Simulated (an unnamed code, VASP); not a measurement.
**TiAl3 in VASP and in the unnamed code**

```
CELL_PARAMETERS angstrom
-1.92597 1.92597 4.30076
1.92597 -1.92597 4.30076
1.92597 1.92597 -4.30076
ATOMIC_POSITIONS crystal
Ti 0.00000 0.00000 0.00000
Al 0.50000 0.50000 0.00000
Al 0.75000 0.25000 0.50000
Al 0.25000 0.75000 0.50000
```

Alike in both runs: functional PBE; k mesh 16 × 16 × 16; occupations fermi-dirac, width 0.15 eV; no spin polarisation.

The unnamed code relaxed the structure, and its values are those at the end. VASP's run is a single point on that final structure, the one shown.

|  | VASP | unnamed code |
| --- | --- | --- |
| version | VASP 6.6.1 | unnamed code |
| potentials or method | VASP PAW PBE potentials, release 64 (Ti_sv, Al) | scalar-relativistic, plane waves, PAW |
| plane-wave cutoff (eV) | 520 | 420 |
| valence electrons in the cell | 21 | 21 |

|  | VASP | unnamed code | unnamed code less VASP |
| --- | --- | --- | --- |
| gap on the k mesh at the Fermi level (eV) | none | none | - |
| pressure (GPa) | 0.0 | 0.0 | 0.00 |

A gap of «none» marks a metal or a gap that the smearing closes. The functional is the same, so the differences come from potentials, cutoffs and numerics.

Cost of the runs:

|  | VASP | unnamed code |
| --- | --- | --- |
| wall time | not given | 29 s |
| run on | 1 core | 5 threads |
| processor | Intel Xeon 8259CL | Intel Xeon at 2.3 GHz |
| launch command | `mpirun -np 1 vasp_std > vasp.out` | `dft run input.yaml --threads 5 --pin off --max-ram 6144MiB --backend cpu --events-out ev --progress --plain --runs-dir out` |

Each run was timed once on a shared host, so it is rough. The unnamed code's time covers its whole relaxation, of 4 steps. The unnamed code was a development build.
